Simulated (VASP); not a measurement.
Write the native input for VASP 6.6.1 that does the following.

```
Task                   : single point
Functional             : r2SCAN
Potentials or basis    : VASP PAW PBE potentials, release 64 (O, H, Cl)
Cutoff                 : 520 eV
k mesh                 : 1 × 1 × 1
Occupations            : fermi-dirac, width 0.05 eV
Spin                   : no spin polarisation
Dipole correction      : no
Further INCAR settings : LREAL = Auto; ALGO = Normal; EDIFF = 1e-06; NBANDS = 44
```

H13ClO6:

```xyz
20
Lattice="6.1358 0.0000 0.0000 0.0000 6.1358 0.0000 0.0000 0.0000 6.1358" Properties=species:S:1:pos:R:3 pbc="T T T"
O     2.6679    3.4423    5.3861
O     3.8237    1.9742    3.6795
O     2.8980    5.4568    3.9704
O     4.6671    4.8998    1.7931
O     5.3539    6.0631    5.5982
O     2.9898    1.1096    1.2519
H     2.7657    4.3447    4.9216
H     2.9692    2.7682    4.7303
H     4.7845    1.9998    3.8827
H     3.6168    1.5102    2.8667
H     3.2959    6.1524    4.5052
H     3.5037    5.1680    3.2952
H     5.0402    5.1811    0.8920
H     4.8414    3.9572    1.8350
H     5.8302    6.8979    5.7429
H     5.7549    5.5595    4.8882
H     3.1358    0.1349    1.2368
H     2.0761    1.3696    1.1388
H     1.8698    3.2412   -0.2472
Cl    0.2188    2.5029    0.5465
```

The input as run:

POSCAR

```
H13ClO6
1.0
    6.1357920000      0.0000000000      0.0000000000
    0.0000000000      6.1357920000      0.0000000000
    0.0000000000      0.0000000000      6.1357920000
O H Cl
6 13 1
Direct
    0.4348093938      0.5610196695      0.8778165883
    0.6231795341      0.3217514544      0.5996780856
    0.4723106650      0.8893391432      0.6470884280
    0.7606353018      0.7985603163      0.2922361123
    0.8725686920      0.9881527927      0.9123842529
    0.4872720588      0.1808405500      0.2040323401
    0.4507486564      0.7080911478      0.8021132398
    0.4839147090      0.4511561018      0.7709355206
    0.7797689361      0.3259236949      0.6327952447
    0.5894593559      0.2461295950      0.4672094491
    0.5371596690      1.0027067410      0.7342491401
    0.5710265276      0.8422710548      0.5370455843
    0.8214424479      0.8444060685      0.1453765056
    0.7890423926      0.6449371165      0.2990648966
    0.9501951826      1.1242069483      0.9359671905
    0.9379229283      0.9060769987      0.7966697698
    0.5110668680      0.0219857518      0.2015713701
    0.3383589274      0.2232148678      0.1855995118
    0.3047365360      0.5282447645     -0.0402881975
    0.0356596182      0.4079179998      0.0890675564
```

INCAR.step1

```
PREC     = Accurate       # precision mode
ENCUT    = 520            # plane-wave cutoff, eV
ISMEAR   = -1             # smearing method
SIGMA    = 0.05           # smearing width, eV
LREAL    = Auto         
LASPH    = True           # aspherical terms in the spheres
NELM     = 80             # most SCF steps
NBANDS   = 44             # bands
GGA      = PE             # functional
ALGO     = Normal         # electronic algorithm
EDIFF    = 1E-4           # SCF threshold, eV
LWAVE    = True           # write WAVECAR
LCHARG   = False          # write CHGCAR
```

INCAR.step2

```
PREC     = Accurate       # precision mode
ENCUT    = 520            # plane-wave cutoff, eV
EDIFF    = 1E-6           # SCF threshold, eV
ISMEAR   = -1             # smearing method
SIGMA    = 0.05           # smearing width, eV
LREAL    = Auto         
LASPH    = True           # aspherical terms in the spheres
NELM     = 80             # most SCF steps
ALGO     = Normal         # electronic algorithm
ISIF     = 2              # what is computed and relaxed
LWAVE    = False          # write WAVECAR
LCHARG   = False          # write CHGCAR
METAGGA  = R2SCAN         # meta-GGA
LMIXTAU  = True         
NBANDS   = 44             # bands
ISTART   = 1
```

KPOINTS

```
Automatic mesh
0
Gamma
  1 1 1
```

Potentials or basis: VASP PAW PBE potentials, release 64 (O, H, Cl).

The run is started by

```sh
$ cat potpaw_PBE.64/O/POTCAR potpaw_PBE.64/H/POTCAR potpaw_PBE.64/Cl/POTCAR > POTCAR
$ cp INCAR.step1 INCAR
$ mpirun -np 1 vasp_gam > vasp.out
$ cp INCAR.step2 INCAR
$ mpirun -np 1 vasp_gam > vasp.out
```

Results of the run:

```
Pressure      : 1.0 GPa
Largest force : 2.172 eV/Å
```

Caveat: the k points lie up to 1.02 Å⁻¹ apart, too coarse for converged energies, forces and pressures; the PAW data sets were made with another functional, which shifts forces and pressure a little.

Run time: 100 s on 1 thread of Intel(R) Xeon(R) Platinum 8488C (Sapphire Rapids), on a shared host, peak memory 0.33 GiB.
